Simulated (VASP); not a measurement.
# SnTe (Fm-3m) in VASP: further runs

The runs below take SnTe through single point, with LDA.

Program: VASP 6.6.1. These are calculated values, not measurements. Logs are shortened: lines on timing, memory, paths and dates and some standing lists are left out, and cuts for length are marked.

### 1 The cell of the first run

Symmetry: Fm-3m, No. 225, cubic system. The conventional cell has a = 6.160 Å, b = 6.160 Å, c = 6.160 Å, α = 90.00°, β = 90.00°, γ = 90.00°. Sn (site symmetry m-3m) has 6 Te at 3.08 Å within 4.1 Å. Within 4.1 Å of Te (site symmetry m-3m) lie 6 Sn at 3.08 Å.

### 2 Single point, LDA

Input file INCAR:

```
ALGO = Normal
EDIFF = 1E-6
ENCUT = 500
GGA_COMPAT = False
ISIF = 2
ISMEAR = 0
LASPH = True
LCHARG = True
LELF = True
LREAL = False
LVHAR = True
LWAVE = False
NBANDS = 17
NELM = 120
PREC = Accurate
SIGMA = 0.01
```

Input file KPOINTS:

```
k-points
0
Gamma
  10 10 10
```

Input file POSCAR:

```
SnTe
1.0
    3.0800509271      3.0800509271      0.0000000000
   -3.0800509271      3.0800509271      0.0000000000
    0.0000000000      3.0800509271      3.0800509271
Sn Te
1 1
Direct
    0.0000000000      0.0000000000      0.0000000000
    0.5000000000      0.5000000000      0.0000000000
```

Potentials or basis: VASP PAW LDA potentials, release 64 (Sn_d, Te).

Run with:

```sh
cat potpaw_LDA.64/Sn_d/POTCAR potpaw_LDA.64/Te/POTCAR > POTCAR
mpirun -np 1 vasp_std > vasp.out
```

OUTCAR:

```text
EDIFF = 1E-6
   ENCUT = 500
   ISIF = 2
   ISMEAR = 0
   LASPH = True
   LREAL = False
   NELM = 120
   PREC = Accurate

 ion  position               nearest neighbor table
   1  0.000  0.000  0.000-   2 3.08   2 3.08   2 3.08   2 3.08   2 3.08   2 3.08
   2  0.500  0.500  0.000-   1 3.08   1 3.08   1 3.08   1 3.08   1 3.08   1 3.08

  LATTYP: Found a face centered cubic cell.
 ALAT       =     6.1601018542

  Lattice vectors:

 A1 = (   0.0000000000,   3.0800509271,   3.0800509271)
 A2 = (   3.0800509271,   0.0000000000,   3.0800509271)
 A3 = (   3.0800509271,   3.0800509271,   0.0000000000)

Analysis of symmetry for initial positions (statically):
=====================================================================
 Subroutine PRICEL returns:
 Original cell was already a primitive cell.

 Routine SETGRP: Setting up the symmetry group for a
 face centered cubic supercell.

 Subroutine GETGRP returns: Found 48 space group operations
 (whereof 48 operations were pure point group operations)
 out of a pool of 48 trial point group operations.

The static configuration has the point symmetry O_h .

Analysis of symmetry for dynamics (positions and initial velocities):
=====================================================================
 Subroutine PRICEL returns:
 Original cell was already a primitive cell.

 Routine SETGRP: Setting up the symmetry group for a
 face centered cubic supercell.

 Subroutine GETGRP returns: Found 48 space group operations
 (whereof 48 operations were pure point group operations)
 out of a pool of 48 trial point group operations.

The dynamic configuration has the point symmetry O_h .

 Subroutine INISYM returns: Found 48 space group operations
 (whereof 48 operations are pure point group operations),
 and found     1 'primitive' translations

----------------------------------------------------------------------------------------

                                     Primitive cell

  volume of cell :      58.4391

  direct lattice vectors                    reciprocal lattice vectors
     3.080050927  3.080050927  0.000000000     0.162334978  0.162334978 -0.162334978
    -3.080050927  3.080050927  0.000000000    -0.162334978  0.162334978 -0.162334978
     0.000000000  3.080050927  3.080050927     0.000000000  0.000000000  0.324669956

  length of vectors
     4.355849794  4.355849794  4.355849794     0.281172430  0.281172430  0.324669956

  position of ions in fractional coordinates (direct lattice)
     0.000000000  0.000000000  0.000000000
     0.500000000  0.500000000  0.000000000

  ion indices of the primitive-cell ions
   primitive index   ion index
                 1           1
                 2           2

----------------------------------------------------------------------------------------

 KPOINTS: k-points

Automatic generation of k-mesh.
 Grid dimensions read from file:
 generate k-points for:   10   10   10

 Generating k-lattice:

  Cartesian coordinates                     Fractional coordinates (reciprocal lattice)
     0.016233498  0.016233498 -0.016233498     0.100000000  0.000000000  0.000000000
    -0.016233498  0.016233498 -0.016233498     0.000000000  0.100000000  0.000000000
     0.000000000  0.000000000  0.032466996     0.000000000  0.000000000  0.100000000

  Length of vectors
     0.028117243  0.028117243  0.032466996

  Shift w.r.t. Gamma in fractional coordinates (k-lattice)
     0.000000000  0.000000000  0.000000000

 Subroutine IBZKPT returns following result:
 ===========================================

 Found     47 irreducible k-points:

 Following reciprocal coordinates:
            Coordinates               Weight
  0.000000  0.000000  0.000000      1.000000
  0.100000  0.000000  0.000000      8.000000
  0.200000  0.000000  0.000000      8.000000
  0.300000  0.000000  0.000000      8.000000
  0.400000  0.000000  0.000000      8.000000
  0.500000  0.000000  0.000000      4.000000
[... 16 lines left out ...]
  0.300000  0.300000  0.000000     12.000000
  0.400000  0.300000  0.000000     24.000000
 [... further k-points ...]
   k-points           NKPTS =     47   k-points in BZ     NKDIM =     47   number of bands    NBANDS=     17
   number of dos      NEDOS =    301   number of ions     NIONS =      2
   total plane-waves  NPLWV =  32768
   dimension x,y,z NGX =    32 NGY =   32 NGZ =   32
   dimension x,y,z NGXF=    64 NGYF=   64 NGZF=   64
   ions per type =               1   1
   NGX,Y,Z   is equivalent  to a cutoff of  12.21, 12.21, 12.21 a.u.
   NGXF,Y,Z  is equivalent  to a cutoff of  24.43, 24.43, 24.43 a.u.
 SYSTEM =  unknown system
   PREC   = accura    normal or accurate (medium, high low for compatibility)
   ISTART =      0    job   : 0-new  1-cont  2-samecut
   ICHARG =      2    charge: 1-file 2-atom 10-const
   ISPIN  =      1    spin polarized calculation?
   LNONCOLLINEAR =      F non collinear calculations
   LSORBIT =      F    spin-orbit coupling
[... 92 lines left out ...]
     17      16.7642      0.00000

 k-point     4 :       0.3000    0.0000    0.0000
  band No.  band energies     occupation
      1     -14.2125      2.00000
      2     -14.2125      2.00000
      3     -14.1931      2.00000
      4     -14.1885      2.00000
      5     -14.1885      2.00000
      6      -4.9378      2.00000
[... 9 lines left out ...]
     16      14.0698      0.00000
     17      18.6300      0.00000

 k-point     5 :       0.4000    0.0000    0.0000
  band No.  band energies     occupation
      1     -14.2145      2.00000
      2     -14.2145      2.00000
      3     -14.1927      2.00000
      4     -14.1860      2.00000
      5     -14.1860      2.00000
      6      -4.4837      2.00000
[... 9 lines left out ...]
     16      15.3235      0.00000
     17      17.8785      0.00000

 k-point     6 :       0.5000    0.0000    0.0000
  band No.  band energies     occupation
      1     -14.2153      2.00000
      2     -14.2153      2.00000
      3     -14.1925      2.00000
      4     -14.1850      2.00000
      5     -14.1850      2.00000
      6      -4.2539      2.00000
[... 9 lines left out ...]
     16      16.5304      0.00000
     17      16.5869      0.00000

 k-point     7 :       0.1000    0.1000    0.0000
  band No.  band energies     occupation
      1     -14.2103      2.00000
      2     -14.2084      2.00000
      3     -14.1941      2.00000
      4     -14.1928      2.00000
      5     -14.1917      2.00000
      6      -5.4713      2.00000
[... 9 lines left out ...]
     16      13.4046      0.00000
     17      15.1264      0.00000

 k-point     8 :       0.2000    0.1000    0.0000
  band No.  band energies     occupation
      1     -14.2124      2.00000
      2     -14.2102      2.00000
      3     -14.1935      2.00000
      4     -14.1908      2.00000
      5     -14.1892      2.00000
      6      -5.1502      2.00000
[... 9 lines left out ...]
     16      14.5290      0.00000
     17      16.0569      0.00000
[... 203 lines left out ...]
      1     -14.2214      2.00000
      2     -14.2102      2.00000
      3     -14.1928      2.00000
      4     -14.1859      2.00000
      5     -14.1834      2.00000
      6      -4.1544      2.00000
[... 9 lines left out ...]
     16      16.6884      0.00000
     17      17.4657      0.00000

 k-point    20 :      -0.4000    0.2000    0.0000
  band No.  band energies     occupation
      1     -14.2214      2.00000
      2     -14.2076      2.00000
      3     -14.1950      2.00000
      4     -14.1860      2.00000
      5     -14.1844      2.00000
      6      -4.5193      2.00000
[... 9 lines left out ...]
     16      16.4010      0.00000
     17      17.4776      0.00000

 k-point    21 :      -0.3000    0.2000    0.0000
  band No.  band energies     occupation
      1     -14.2193      2.00000
      2     -14.2057      2.00000
      3     -14.1963      2.00000
      4     -14.1873      2.00000
      5     -14.1868      2.00000
      6      -4.9264      2.00000
[... 9 lines left out ...]
     16      15.2416      0.00000
     17      16.0250      0.00000

 k-point    22 :      -0.2000    0.2000    0.0000
  band No.  band energies     occupation
      1     -14.2159      2.00000
      2     -14.2056      2.00000
      3     -14.1962      2.00000
      4     -14.1894      2.00000
      5     -14.1894      2.00000
      6      -5.2326      2.00000
[... 9 lines left out ...]
     16      14.3536      0.00000
     17      15.0454      0.00000

 k-point    23 :       0.3000    0.3000    0.0000
  band No.  band energies     occupation
      1     -14.2203      2.00000
      2     -14.2117      2.00000
      3     -14.1895      2.00000
      4     -14.1877      2.00000
      5     -14.1844      2.00000
      6      -4.0553      2.00000
[... 9 lines left out ...]
     16      14.6878      0.00000
     17      17.2967      0.00000

 k-point    24 :       0.4000    0.3000    0.0000
  band No.  band energies     occupation
      1     -14.2246      2.00000
      2     -14.2088      2.00000
      3     -14.1928      2.00000
      4     -14.1849      2.00000
      5     -14.1824      2.00000
      6      -3.9033      2.00000
[... 9 lines left out ...]
     16      15.7037      0.00000
     17      18.4040      0.00000

 [... further k-points ...]
[... 5 lines left out ...]
  --------------------------------------------------------------------------------------
  -------------------------------------------------------------------------------------
  Total        0.7542730      0.7542730      0.7542730     -0.0000000     -0.0000000      0.0000000
  in kB       20.6792815     20.6792815     20.6792815     -0.0000000     -0.0000000      0.0000000
  external PRESSURE =      20.6792815 kB  Pullay stress =       0.0000000 kB

 VOLUME and BASIS-vectors are now :
 -----------------------------------------------------------------------------
  energy-cutoff  :      500.00
  volume of cell :       58.44
      direct lattice vectors                 reciprocal lattice vectors
     3.080050927  3.080050927  0.000000000     0.162334978  0.162334978 -0.162334978
    -3.080050927  3.080050927  0.000000000    -0.162334978  0.162334978 -0.162334978
     0.000000000  3.080050927  3.080050927     0.000000000  0.000000000  0.324669956

 POSITION                                       TOTAL-FORCE (eV/Angst)
 -----------------------------------------------------------------------------------
      0.00000      0.00000      0.00000         0.000000      0.000000      0.000000
      0.00000      3.08005      0.00000        -0.000000     -0.000000      0.000000
 -----------------------------------------------------------------------------------
    total drift:                                0.000000     -0.000000     -0.000000

  FREE ENERGIE OF THE ION-ELECTRON SYSTEM (eV)
  ---------------------------------------------------
  free  energy   TOTEN  =        -8.8178727264 eV

  energy  without entropy=       -8.8178727264  energy(sigma->0) =       -8.81787273
```

Run time: 26 s. Hardware: 1 thread of Intel Xeon 8481C, shared host; peak memory 0.18 GiB.

What came out:

```
Free energy            : -8.8179 eV
Pressure               : 2.1 GPa
Band gap on the k mesh : 0.32 eV
```

Levels at points of the mesh, in eV from the valence-band top:
```
           k point  band 8  band 9  band 10  band 11  band 12  band 13
(0.00, 0.00, 0.00)   -2.22   -2.22    -2.22     3.52     3.52     3.52
(0.50, 0.00, 0.00)   -1.85   -1.85     0.00     0.32     0.32     0.32
(0.50, 0.50, 0.00)   -5.97   -3.98    -3.98     2.00     5.29     5.29
```

Caveat: semilocal functionals underestimate gaps, and a narrow one can read as zero; spin-orbit coupling is left out, which moves the levels of the heavy elements. A k mesh can miss the band edges.

### 3 Single point, LDA

This run uses another cell than the first one, of 26.25 Å³/atom.

Input file INCAR:

```
SYSTEM = SnTe
PREC     = Accurate       ! precision mode
ENCUT    = 500            ! plane-wave cutoff, eV
EDIFF    = 1E-6           ! SCF threshold, eV
ISMEAR   = 0              ! smearing method
SIGMA    = 0.01           ! smearing width, eV
LREAL    = .False.        ! projectors in reciprocal space
LASPH    = .True.         ! aspherical terms in the spheres
NELM     = 120            ! most SCF steps
ALGO     = Normal         ! electronic algorithm
ISIF     = 2              ! what is computed and relaxed
LWAVE    = .False.        ! write WAVECAR
LCHARG   = .True.         ! write CHGCAR
GGA      = CA             ! functional
LELF     = .True.         ! ELF
LVHAR    = .True.       
NBANDS   = 17             ! bands
GGA_COMPAT= .False.
```

Input file KPOINTS:

```
regular mesh
0
Gamma
  10 10 10
  0 0 0
```

Input file POSCAR:

```
SnTe
1.0
    2.9721330692      2.9721330692      0.0000000000
   -2.9721330692      2.9721330692      0.0000000000
    0.0000000000      2.9721330692      2.9721330692
Sn Te
1 1
Direct
    0.0000000000      0.0000000000      0.0000000000
    0.5000000000      0.5000000000      0.0000000000
```

Potentials or basis: VASP PAW LDA potentials, release 64 (Sn_d, Te).

Run with:

```sh
cat potpaw_LDA.64/Sn_d/POTCAR potpaw_LDA.64/Te/POTCAR > POTCAR
mpirun -np 1 vasp_std > vasp.out
```

Run time: 22 s. Hardware: 1 thread of Intel Xeon 8481C, shared host; peak memory 0.18 GiB.

The run converged. Its results:

| Quantity | Value |
| --- | --- |
| Free energy | -8.6039 eV |
| Pressure | 10.1 GPa |
| Band gap on the k mesh | 0.13 eV (least direct gap 0.19 eV) |

Levels at points of the mesh, in eV from the valence-band top:
```tsv
k point	band 6	band 7	band 8	band 9	band 10	band 11	band 12	band 13	band 14	band 15
(0.00, 0.00, 0.00)	-14.16	-3.88	-2.52	-2.52	-2.52	3.75	3.75	3.75	4.55	4.55
(0.50, 0.00, 0.00)	-12.38	-9.36	-2.10	-2.10	-0.06	0.13	0.13	0.62	8.34	9.10
(0.50, 0.50, 0.00)	-11.87	-6.81	-6.62	-4.54	-4.54	1.55	5.87	5.87	7.82	9.64
```

Caveat: the cell stands under pressure; semilocal functionals underestimate gaps, and a narrow one can read as zero; spin-orbit coupling is left out, which moves the levels of the heavy elements.

### 4 Single point, LDA

This run uses another cell than the first one, of 31.68 Å³/atom.

Input file INCAR:

```
SYSTEM = SnTe
PREC = Accurate
ENCUT = 500
EDIFF = 1E-6
ISMEAR = 0
SIGMA = 0.01
LREAL = .False.
LASPH = .True.
NELM = 120
ALGO = Normal
ISIF = 2
LWAVE = .False.
LCHARG = .True.
LELF = .True.
LVHAR = .True.
NBANDS = 17
GGA_COMPAT = .False.
```

Input file KPOINTS:

```
Automatic mesh
0
Gamma
  10 10 10
  0 0 0
```

Input file POSCAR:

```
SnTe
1.0
    3.1641944076      3.1641944076      0.0000000000
   -3.1641944076      3.1641944076      0.0000000000
    0.0000000000      3.1641944076      3.1641944076
Sn Te
1 1
Direct
    0.0000000000      0.0000000000      0.0000000000
    0.5000000000      0.5000000000      0.0000000000
```

Run with:

```sh
cat potpaw_LDA.64/Sn_d/POTCAR potpaw_LDA.64/Te/POTCAR > POTCAR
mpirun -np 1 vasp_std > vasp.out
```

Run time: 55 s. Hardware: 1 thread of Intel Xeon 8481C, shared host; peak memory 0.19 GiB.

The run converged. Its results:

```
Free energy            : -8.8156 eV
Pressure               : -2.0 GPa
Band gap on the k mesh : 0.08 eV
```

Levels at points of the mesh, in eV from the valence-band top:
```tsv
k point	band 7	band 8	band 9	band 10	band 11	band 12	band 13	band 14
(0.00, 0.00, 0.00)	-4.80	-2.04	-2.04	-2.04	3.30	3.30	3.30	4.84
(0.50, 0.00, 0.00)	-8.27	-1.69	-1.69	0.00	0.08	0.40	0.40	7.74
(0.50, 0.50, 0.00)	-6.50	-5.43	-3.62	-3.62	2.27	4.84	4.84	6.25
```

Caveat: semilocal functionals underestimate gaps, and a narrow one can read as zero; spin-orbit coupling is left out, which moves the levels of the heavy elements.

### 5 Single point, LDA

This run uses another cell than the first one, of 25.00 Å³/atom.

Input file INCAR:

```
PREC = Accurate ; ENCUT = 500
EDIFF = 1E-6 ; ISMEAR = 0
SIGMA = 0.01 ; LREAL = F
LASPH = T ; NELM = 120
ALGO = Normal ; ISIF = 2
LWAVE = F ; LCHARG = F
GGA = CA ; NBANDS = 17
GGA_COMPAT = F
```

Input file KPOINTS:

```
Automatic mesh
0
Gamma
  10 10 10
```

Input file POSCAR:

```
SnTe
1.0
    2.9238411704      2.9238411704      0.0000000000
   -2.9238411704      2.9238411704      0.0000000000
    0.0000000000      2.9238411704      2.9238411704
Sn Te
1 1
Direct
    0.0000000000      0.0000000000      0.0000000000
    0.5000000000      0.5000000000      0.0000000000
```

Run with:

```sh
cat potpaw_LDA.64/Sn_d/POTCAR potpaw_LDA.64/Te/POTCAR > POTCAR
mpirun -np 1 vasp_std > vasp.out
```

It used 34 s of CPU time on 1 thread of Intel Xeon 8481C, on a shared host.

Results (log left out):

```yaml
Free_energy: -8.4061 eV
Pressure: 15.0 GPa
Band_gap_on_the_k_mesh: zero (filled and empty bands touch)
```

Levels at points of the mesh, in eV from the Fermi level:
| k point | band 6 | band 7 | band 8 | band 9 | band 10 | band 11 | band 12 | band 13 | band 14 | band 15 |
| --- | --- | --- | --- | --- | --- | --- | --- | --- | --- | --- |
| (0.00, 0.00, 0.00) | -14.65 | -3.63 | -2.70 | -2.70 | -2.70 | 3.82 | 3.82 | 3.82 | 4.43 | 4.43 |
| (0.50, 0.00, 0.00) | -12.72 | -9.75 | -2.26 | -2.26 | -0.12 | 0.00 | 0.00 | 0.72 | 8.49 | 9.11 |
| (0.50, 0.50, 0.00) | -12.13 | -7.26 | -6.70 | -4.86 | -4.86 | 1.30 | 6.11 | 6.11 | 8.22 | 9.78 |

Caveat: the cell stands under pressure; semilocal functionals underestimate gaps, and a narrow one can read as zero; spin-orbit coupling is left out, which moves the levels of the heavy elements.

### 6 The runs side by side

```tsv
cell	gap on the mesh (eV)	pressure (GPa)
a = 4.356 Å, angles 60.0, 60.0, 90.0°, 2 atoms	0.32	2.1
a = 4.203 Å, angles 60.0, 60.0, 90.0°, 2 atoms	0.13	10.1
a = 4.475 Å, angles 60.0, 60.0, 90.0°, 2 atoms	0.08	-2.0
a = 4.135 Å, angles 60.0, 60.0, 90.0°, 2 atoms	none	15.0
```

Alike in all rows: task single point; level LDA; potentials or basis VASP PAW LDA potentials, release 64 (Sn_d, Te); no spin polarisation; k mesh 10 × 10 × 10; cutoff (eV) 500; smearing gaussian 0.01 eV.

Caveats: semilocal functionals underestimate gaps, and a narrow one can read as zero; spin-orbit coupling is left out, which moves the levels of the heavy elements; the cell stands under pressure (at least some runs).

Total energies depend on the potentials used, so only differences within one code and one set of settings carry meaning.
